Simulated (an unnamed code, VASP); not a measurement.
**CaS2: VASP beside the unnamed code**

INCAR

```
  PREC = Accurate
  ENCUT = 600
  EDIFF = 1E-6
  ISMEAR = 0
  SIGMA = 0.1
  LREAL = F
  LASPH = T
  NELM = 100
  ALGO = Normal
  ISIF = 3
  LWAVE = F
  LCHARG = F
  GGA = PE
  IBRION = 2
  NSW = 90
  EDIFFG = -0.04
```

File KPOINTS:

```
regular mesh
0
Gamma
  6 6 4
```

POSCAR

```
CaS2
1.0
    2.3526667500     -2.3526667500      0.0000000000
    2.3526667500      2.3526667500      0.0000000000
   -1.1763333700      0.0000000000      4.3880126400
Ca S
1 2
Direct
    0.5000000000      0.5000000000      0.5000000000
    0.0000000000      0.5000000000      0.0000000000
    0.5000000000      0.0000000000      0.0000000000
```

Input for the unnamed code:

```yaml
crystal:
  lattice:
    - [2.35266675, -2.35266675, 0.0]
    - [2.35266675, 2.35266675, 0.0]
    - [-1.17633337, 0.0, 4.38801264]
  atoms:
    - { symbol: Ca, position: [0.5, 0.5, 0.5] }
    - { symbol: S, position: [0.0, 0.5, 0.0] }
    - { symbol: S, position: [0.5, 0.0, 0.0] }
basis:
  ecutwfc: 420
kpoints:
  mp_grid: { grid: [6, 6, 4] }
hamiltonian:
  xc: pbe
scf:
  occupations: { method: gaussian, width: 0.1 }
  lower_state_search: "off"
output:
  forces: true
  stress: true
  eigenvalues: true
relax:
  adjacent_minimum: "off"
  f_tol: 0.04
  max_steps: 70
  cell: { stress_tol: 0.4 }
```

Alike in both runs: task relaxation of cell and atoms; functional PBE; k mesh 6 × 6 × 4; occupations gaussian, width 0.1 eV; no spin polarisation.

```csv
,VASP,unnamed code
version,VASP 6.6.1,unnamed code
potentials or method,"VASP PAW PBE potentials, release 64 (Ca_sv, S), cutoff 600 eV","scalar-relativistic, plane waves, PAW"
valence electrons in the cell,22,22
```

|  | VASP | unnamed code | unnamed code less VASP |
| --- | --- | --- | --- |
| gap on the k mesh at the Fermi level, each at its own relaxed structure (eV) | none | none | - |
| relaxed volume (Å³/atom) | 22.75 | 22.72 | -0.029 |
| relaxed cell length with the largest relative difference (Å) | 4.353 | 4.350 | -0.0035 |

A gap of «none» marks a metal or a gap that the smearing closes.

Noted on VASP's run: the volume moved by over 15 %.

Time and hardware:

|  | VASP | unnamed code |
| --- | --- | --- |
| wall time | not given | 45 s |
| run on | 1 core | 1 thread |
| processor | Intel Xeon 6975P-C (Granite Rapids) | Arm Neoverse V1 |
| launch command | `mpirun -np 1 vasp_std > vasp.out` | `dft run input.yaml --threads 1 --pin off --max-ram 2560MiB --backend cpu --events-out ev --progress --plain --runs-dir out` |

Each run was timed once on a host shared with other jobs, which can slow it. The unnamed code's time covers its whole relaxation, of 18 steps. The unnamed code was a development build.
